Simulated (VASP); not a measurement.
SiO2:

```
Si O
1.0
     4.91656    0.00000    0.00000
    -2.45828    4.25786    0.00000
     0.00000    0.00000    5.43163
Si O
3 6
Cartesian
  2.3049 0.0000 3.6211
  1.3058 2.2618 0.0000
  -1.1524 1.9961 1.8105
  3.2409 0.6154 2.4561
  2.7632 2.4989 0.6455
  1.3708 1.1435 4.2666
  0.3049 1.7589 1.1650
  0.7826 3.6424 4.7861
  -1.0875 3.1144 2.9756
```

| Property | Result |
| --- | --- |
| Program | VASP 6.6.1 |
| Task | relaxation of cell and atoms |
| Functional | revPBE |
| Dispersion | D3(BJ) |
| Potentials or basis | VASP PAW PBE potentials, release 64 (Si, O) |
| Cutoff | 600 eV |
| k mesh | 6 × 6 × 5 |
| Occupations | fermi-dirac, width 0.05 eV |
| Spin | no spin polarisation |

At the start: pressure 3.5 GPa; volume 12.63 Å³/atom.

**Question.** Where does the relaxation end?

**Answer.** Over 20 steps the energy falls by 6.4 meV/atom and the volume is 12.29 Å³/atom (-2.7 %); space group P3_221 (No. 154, to 0.1 Å) before and after.

Step by step:
```csv
step,energy change (eV),largest force (eV/Å),pressure (GPa),volume (Å³)
1,0.0000,0.3595,3.54,113.71
2,0.0239,0.2477,-5.22,118.36
3,-0.0290,0.0971,-0.38,115.65
4,-0.0290,0.1021,-0.30,115.61
5,-0.0320,0.0852,-0.23,115.32
6,-0.0365,0.1286,-0.01,114.43
7,-0.0379,0.1346,-0.03,114.23
8,-0.0379,0.1473,-0.03,114.21
9,-0.0393,0.1474,-0.04,114.07
10,-0.0432,0.1478,-0.09,113.63
11,-0.0491,0.1475,-0.24,112.76
12,-0.0517,0.1891,-0.66,111.02
13,-0.0537,0.1074,-0.43,110.64
14,-0.0541,0.0869,-0.28,110.42
15,-0.0547,0.0717,-0.11,110.36
16,-0.0557,0.0478,0.29,110.23
17,-0.0558,0.0481,0.50,110.16
18,-0.0564,0.0279,0.43,110.24
19,-0.0572,0.0569,0.25,110.46
20,-0.0575,0.0090,0.01,110.63
```

Final structure:
```
Si O
1.0
     4.86849    0.00000    0.00000
    -2.43425    4.21624    0.00000
     0.00000    0.00000    5.38953
Si O
3 6
Direct
  0.46134 0.00000 0.66667
  0.53866 0.53866 0.00000
  0.00000 0.46134 0.33333
  0.71841 0.12591 0.44055
  0.87409 0.59250 0.10722
  0.40750 0.28159 0.77389
  0.28159 0.40750 0.22611
  0.59250 0.87409 0.89278
  0.12591 0.71841 0.55945
```

Caveat: the PAW data sets were made with another functional, which shifts forces and pressure a little.

Timing: the revPBE+D3(BJ) cell relaxation behind this (9 atoms in its input) took 22 min of wall time on one MPI rank of virtual AMD Turin. Launch command: `mpirun -np 1 vasp_std > vasp.out`. The host was shared with other jobs, which can slow a run.
